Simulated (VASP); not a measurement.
Input of a VASP 6.6.1 run:

INCAR

```
SYSTEM = RaTe
ALGO = Normal
EDIFF = 1E-7
ENCUT = 520
GGA = PS
ISIF = 2
ISMEAR = 0
LASPH = .TRUE.
LCHARG = .TRUE.
LELF = .TRUE.
LREAL = .FALSE.
LVHAR = .TRUE.
LWAVE = .FALSE.
NBANDS = 24
NELM = 100
PREC = Accurate
SIGMA = 0.05
```

Contents of KPOINTS:

```
k-points
0
G
  4 4 4
  0 0 0
```

File POSCAR:

```
RaTe
1.0
    5.7963715163      0.0000000000      0.0000000000
   -2.8981857581      5.0198049828      0.0000000000
    0.0000000000      0.0000000000      8.0787228317
Ra Te
2 2
Direct
    0.0000000000      0.0000000000      0.0000000000
    0.0000000000      0.0000000000      0.5000000000
    0.3333333333      0.6666666667      0.2500000000
    0.6666666667      0.3333333333      0.7500000000
```

Potentials or basis: VASP PAW PBE potentials, release 64 (Ra_sv, Te).

Run with:

```sh
$ cat potpaw_PBE.64/Ra_sv/POTCAR potpaw_PBE.64/Te/POTCAR > POTCAR
$ mpirun -np 1 vasp_std > vasp.out
```

Problem. Estimate the pressure.

Solution. -4.0 GPa.

Problem. What does it give for the band gap on the k mesh?

Solution. 0.65 eV.

Stress tensor (GPa, compression positive):
```
-6.09  0.00  0.00
 0.00 -6.09  0.00
 0.00  0.00  0.32
```

Caveat: the stress differs along the axes, from -6 to 0 GPa; the PAW data sets were made with another functional, which shifts forces and pressure a little; spin-orbit coupling is left out, which moves the levels of the heavy elements.

The PBEsol single point behind this (4 atoms in its input) took 88 s of wall time on one MPI rank of AMD EPYC 9R45 (Zen 5). The host was shared, so the time is rough.
